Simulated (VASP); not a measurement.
Input of a VASP 6.6.1 run:

INCAR

```
SYSTEM = In
PREC = Accurate ; ENCUT = 520
EDIFF = 1E-7 ; ISMEAR = -1
SIGMA = 0.05 ; LREAL = .FALSE.
LASPH = .TRUE. ; NELM = 80
ALGO = Normal ; ISIF = 2
LWAVE = .FALSE. ; LCHARG = .FALSE.
GGA = CA ; NBANDS = 12
```

The input KPOINTS:

```
Automatic mesh
0
G
  15 15 15
  0 0 0
```

File POSCAR:

```
In
1.0
    0.0000000000      2.3956139017      2.3956139017
    2.3956139017      0.0000000000      2.3956139017
    2.3956139017      2.3956139017      0.0000000000
In
1
Direct
    0.0000000000      0.0000000000      0.0000000000
```

Potentials or basis: VASP PAW LDA potentials, release 64 (In_d).

Run with:

```console
$ cat potpaw_LDA.64/In_d/POTCAR > POTCAR
$ mpirun -np 1 vasp_std > vasp.out
```

(1) Predict the pressure.

Results:

(1) -4.1 GPa.

Time and hardware: the LDA single point behind this took 15 s on one MPI rank of Intel Xeon 6975P-C (Granite Rapids). The host was shared with other jobs, which can slow a run.
